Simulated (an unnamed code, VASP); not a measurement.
PbO: VASP beside the unnamed code

File INCAR:

```
PREC = Accurate
ENCUT = 600
EDIFF = 1E-6
ISMEAR = 0
SIGMA = 0.1
LREAL = F
LASPH = T
NELM = 80
ALGO = Normal
ISIF = 3
LWAVE = F
LCHARG = F
GGA = PE
IBRION = 2
NSW = 90
EDIFFG = -0.04
```

The input KPOINTS:

```
regular mesh
0
Gamma
  4 4 4
```

File POSCAR:

```
PbO
1.0
   -3.9212169700      3.9212169700      2.7727170600
    3.9212169700     -3.9212169700      2.7727170600
    3.9212169700      3.9212169700     -2.7727170600
Pb O
4 4
Direct
    0.2500001200      0.1250000000      0.6250001200
    0.4999998800      0.6250000000      0.3749998800
    0.8750000000      0.5000001200      0.1250001200
    0.3750000000      0.7499998800      0.8749998800
    0.8750000000      0.7499998800      0.3749998800
    0.3750000000      0.5000001200      0.6250001200
    0.2500001200      0.6250000000      0.1250001200
    0.4999998800      0.1250000000      0.8749998800
```

Input for the unnamed code:

```yaml
crystal:
  lattice:
    - [-3.92121697, 3.92121697, 2.77271706]
    - [3.92121697, -3.92121697, 2.77271706]
    - [3.92121697, 3.92121697, -2.77271706]
  atoms:
    - { symbol: Pb, position: [0.25000012, 0.125, 0.62500012] }
    - { symbol: Pb, position: [0.49999988, 0.625, 0.37499988] }
    - { symbol: Pb, position: [0.875, 0.50000012, 0.12500012] }
    - { symbol: Pb, position: [0.375, 0.74999988, 0.87499988] }
    - { symbol: O, position: [0.875, 0.74999988, 0.37499988] }
    - { symbol: O, position: [0.375, 0.50000012, 0.62500012] }
    - { symbol: O, position: [0.25000012, 0.625, 0.12500012] }
    - { symbol: O, position: [0.49999988, 0.125, 0.87499988] }
basis:
  ecutwfc: 420
kpoints:
  mp_grid: { grid: [4, 4, 4] }
hamiltonian:
  xc: pbe
scf:
  occupations: { method: gaussian, width: 0.1 }
  lower_state_search: "off"
output:
  forces: true
  stress: true
  eigenvalues: true
relax:
  adjacent_minimum: "off"
  f_tol: 0.04
  max_steps: 70
  cell: { stress_tol: 0.4 }
```

Alike in both runs: task relaxation of cell and atoms; functional PBE; k mesh 4 × 4 × 4; occupations gaussian, width 0.1 eV; no spin polarisation.

|  | VASP | unnamed code |
| --- | --- | --- |
| version | VASP 6.6.1 | unnamed code |
| potentials or method | VASP PAW PBE potentials, release 64 (Pb_d, O), cutoff 600 eV | scalar-relativistic, plane waves, PAW |
| valence electrons in the cell | 80 | 80 |

```csv
,VASP,unnamed code,unnamed code less VASP
"gap on the k mesh at the Fermi level, each at its own relaxed structure (eV)",0.81,1.51,+0.705
relaxed volume (Å³/atom),35.70,39.93,+4.229
relaxed length of the cell vector where the two differ most in proportion (Å),7.313,8.037,+0.7237
```

One of these differences is far larger than is usual between the two programs; its cause wasn't traced.

Neither program's run includes spin-orbit coupling. Noted on VASP's run: the volume moved by over 15 %.

Run times:

- unnamed code: 5.2 min of wall time on 1 thread of an Arm Neoverse V1, started by `dft run input.yaml --threads 1 --pin off --max-ram 2560MiB --backend cpu --events-out ev --progress --plain --runs-dir out`.

Each run was timed once on a shared host, so it is rough. The unnamed code's time covers its whole relaxation, of 22 steps. The unnamed code was a development build. These times show the scale of the cost.
